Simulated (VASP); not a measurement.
Input of a VASP 6.6.1 run:

The input INCAR:

```
SYSTEM = SiC
PREC     = Accurate       ! precision mode
ENCUT    = 600            ! plane-wave cutoff, eV
EDIFF    = 1E-6           ! SCF threshold, eV
ISMEAR   = 0              ! smearing method
SIGMA    = 0.02           ! smearing width, eV
LREAL    = .FALSE.        ! projectors in reciprocal space
LASPH    = .TRUE.         ! aspherical terms in the spheres
NELM     = 120            ! most SCF steps
ALGO     = Normal         ! electronic algorithm
ISIF     = 2              ! what is computed and relaxed
LWAVE    = .FALSE.        ! write WAVECAR
LCHARG   = .FALSE.        ! write CHGCAR
NBANDS   = 16             ! bands
GGA_COMPAT= .FALSE.
```

File KPOINTS:

```
regular mesh
0
G
  12 12 6
  0 0 0
```

Contents of POSCAR:

```
SiC
1.0
    3.0563617591      0.0000000000      0.0000000000
   -1.5281808796      2.6468869265      0.0000000000
    0.0000000000      0.0000000000      5.0159155174
Si C
2 2
Direct
    0.3333333333      0.6666666667      0.0010956153
    0.6666666667      0.3333333333      0.5010956153
    0.3333333333      0.6666666667      0.3769043847
    0.6666666667      0.3333333333      0.8769043847
```

Potentials or basis: VASP PAW LDA potentials, release 64 (Si, C).

Run with:

```bash
$ cat potpaw_LDA.64/Si/POTCAR potpaw_LDA.64/C/POTCAR > POTCAR
$ mpirun -np 1 vasp_std > vasp.out
```

Predict the band gap on the k mesh.

2.12 eV (least direct gap 3.91 eV).

Predict the pressure.

0.2 GPa.

A k mesh can miss the band edges.

Run time: the LDA single point behind this (4 atoms in its input) needed 31 s on one MPI rank of Intel Xeon (Emerald Rapids). The host was shared, so the time is rough.
